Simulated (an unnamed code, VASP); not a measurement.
**SbS2 in VASP and in the unnamed code**

File INCAR:

```
SYSTEM = SbS2
PREC = Accurate ; ENCUT = 600
EDIFF = 1E-6 ; ISMEAR = 0
SIGMA = 0.1 ; LREAL = .FALSE.
LASPH = .TRUE. ; NELM = 80
ALGO = Normal ; ISIF = 3
LWAVE = .FALSE. ; LCHARG = .FALSE.
GGA = PS ; IBRION = 2
NSW = 80 ; EDIFFG = -0.05
```

The input KPOINTS:

```
regular mesh
0
G
  6 6 2
  0 0 0
```

File POSCAR:

```
SbS2
1.0
    3.0156052484      0.0000000000      0.0000000000
   -1.5078026242      2.6115907529      0.0000000000
    0.0000000000      0.0000000000     16.2518951915
Sb S
1 2
Direct
    0.3333333333      0.6666666667      0.0000000000
    0.6666666667      0.3333333333      0.9075761480
    0.6666666667      0.3333333333      0.0924238520
```

Input for the unnamed code:

```yaml
crystal:
  lattice:
    - [3.0156052484, 0.0, 0.0]
    - [-1.5078026242, 2.6115907529, 0.0]
    - [0.0, 0.0, 16.2518951915]
  atoms:
    - { symbol: Sb, position: [0.3333333333, 0.6666666667, 0.0] }
    - { symbol: S, position: [0.6666666667, 0.3333333333, 0.907576148] }
    - { symbol: S, position: [0.6666666667, 0.3333333333, 0.092423852] }
basis:
  ecutwfc: 420
kpoints:
  mp_grid: { grid: [6, 6, 2] }
hamiltonian:
  xc: pbesol
scf:
  occupations: { method: gaussian, width: 0.1 }
output:
  forces: true
  stress: true
  eigenvalues: true
relax:
  adjacent_minimum: "off"
  f_tol: 0.05
  max_steps: 60
  cell: { stress_tol: 0.5 }
```

Alike in both runs: task relaxation of cell and atoms; functional PBEsol; k mesh 6 × 6 × 2; occupations gaussian, width 0.1 eV; no spin polarisation.

|  | VASP | unnamed code |
| --- | --- | --- |
| version | VASP 6.6.1 | unnamed code |
| potentials or method | VASP PAW PBE potentials, release 64 (Sb, S), cutoff 600 eV | scalar-relativistic, plane waves, PAW |
| valence electrons in the cell | 17 | 27 |

|  | VASP | unnamed code | unnamed code less VASP |
| --- | --- | --- | --- |
| gap on the k mesh at the Fermi level, each at its own relaxed structure (eV) | none | none | - |
| relaxed volume (Å³/atom) | 61.86 | 60.18 | -1.674 |
| relaxed cell length with the largest relative difference (Å) | 3.585 | 3.550 | -0.0348 |

VASP's potentials were made for PBE, not for PBEsol. A gap of «none» marks a metal or a gap that the smearing closes. VASP's potentials hold 17 valence electrons a cell and the unnamed code's 27, so a difference there can come from the potentials and not from the codes.

The k mesh is coarse, so the values compare programs but aren't converged. Spin-orbit coupling is off throughout. Noted on VASP's run: the volume moved by over 15 %.

Run times:

- unnamed code: 29 s of wall time on 1 thread of an Arm Neoverse V2, started by `dft run input.yaml --threads 1 --pin off --max-ram 2560MiB --backend cpu --events-out ev --progress --plain --runs-dir out`.

Each time is that of a single run on a shared host, so it is rough. The unnamed code's time covers its whole relaxation, of 7 steps. The unnamed code was a development build. These times show the scale of the cost.
